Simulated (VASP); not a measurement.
The system is AlRu.

```
Al Ru
1.0
    -6.00688    6.00688    6.00688
     6.00688   -6.00688    6.00688
     6.00688    6.00688   -6.00688
Al Ru
32 32
Direct
  0.00000 0.00000 0.00000
  0.00000 0.25000 0.25000
  0.25000 0.00000 0.25000
  0.25000 0.25000 0.00000
  0.00000 0.00000 0.50000
  0.00000 0.25000 0.75000
  0.25000 0.00000 0.75000
  0.25000 0.25000 0.50000
  0.00000 0.50000 0.00000
  0.00000 0.75000 0.25000
  0.25000 0.50000 0.25000
  0.25000 0.75000 0.00000
  0.00000 0.50000 0.50000
  0.00000 0.75000 0.75000
  0.25000 0.50000 0.75000
  0.25000 0.75000 0.50000
  0.50000 0.00000 0.00000
  0.50000 0.25000 0.25000
  0.75000 0.00000 0.25000
  0.75000 0.25000 0.00000
  0.50000 0.00000 0.50000
  0.50000 0.25000 0.75000
  0.75000 0.00000 0.75000
  0.75000 0.25000 0.50000
  0.50000 0.50000 0.00000
  0.50000 0.75000 0.25000
  0.75000 0.50000 0.25000
  0.75000 0.75000 0.00000
  0.50000 0.50000 0.50000
  0.50000 0.75000 0.75000
  0.75000 0.50000 0.75000
  0.75000 0.75000 0.50000
  0.00000 0.00000 0.25000
  0.00000 0.25000 0.00000
  0.25000 0.00000 0.00000
  0.25000 0.25000 0.25000
  0.00000 0.00000 0.75000
  0.00000 0.25000 0.50000
  0.25000 0.00000 0.50000
  0.25000 0.25000 0.75000
  0.00000 0.50000 0.25000
  0.00000 0.75000 0.00000
  0.25000 0.50000 0.00000
  0.25000 0.75000 0.25000
  0.00000 0.50000 0.75000
  0.00000 0.75000 0.50000
  0.25000 0.50000 0.50000
  0.25000 0.75000 0.75000
  0.50000 0.00000 0.25000
  0.50000 0.25000 0.00000
  0.75000 0.00000 0.00000
  0.75000 0.25000 0.25000
  0.50000 0.00000 0.75000
  0.50000 0.25000 0.50000
  0.75000 0.00000 0.50000
  0.75000 0.25000 0.75000
  0.50000 0.50000 0.25000
  0.50000 0.75000 0.00000
  0.75000 0.50000 0.00000
  0.75000 0.75000 0.25000
  0.50000 0.50000 0.75000
  0.50000 0.75000 0.50000
  0.75000 0.50000 0.50000
  0.75000 0.75000 0.75000
```

Base run:

- Program: VASP 6.6.1
- Functional: PBE
- Potentials or basis: VASP PAW PBE potentials, release 64 (Al, Ru_pv)
- Cutoff: 520 eV
- k mesh: 3 × 3 × 3
- Occupations: methfessel-paxton, width 0.1 eV
- Spin: no spin polarisation

Its results: band gap on the k mesh zero (bands 272 and 273 overlap by 0.54 eV); pressure -0.2 GPa.

Problem. The run is repeated on the same cell with these changes: k mesh from 3 × 3 × 3 to 2 × 2 × 2; further incar settings from LREAL = Auto; ALGO = Normal; EDIFF = 1e-06; NBANDS = 310 to LREAL = Auto; ALGO = Normal; EDIFF = 1e-07; NBANDS = 310. What comes out?

Solution. Band gap on the k mesh zero (bands 272 and 273 overlap by 0.34 eV); pressure 0.3 GPa.

Caveats: some runs use coarse meshes.

Time and hardware: of two timed runs behind this (PBE single point; inputs of 64 atoms), the shorter needed 2 min of wall time and the longer 2.2 min, on one NVIDIA H100 GPU, with one MPI rank of Intel Xeon 8481C. Launch command: `mpirun -np 1 vasp_std > vasp.out`. The hosts were shared with other jobs.
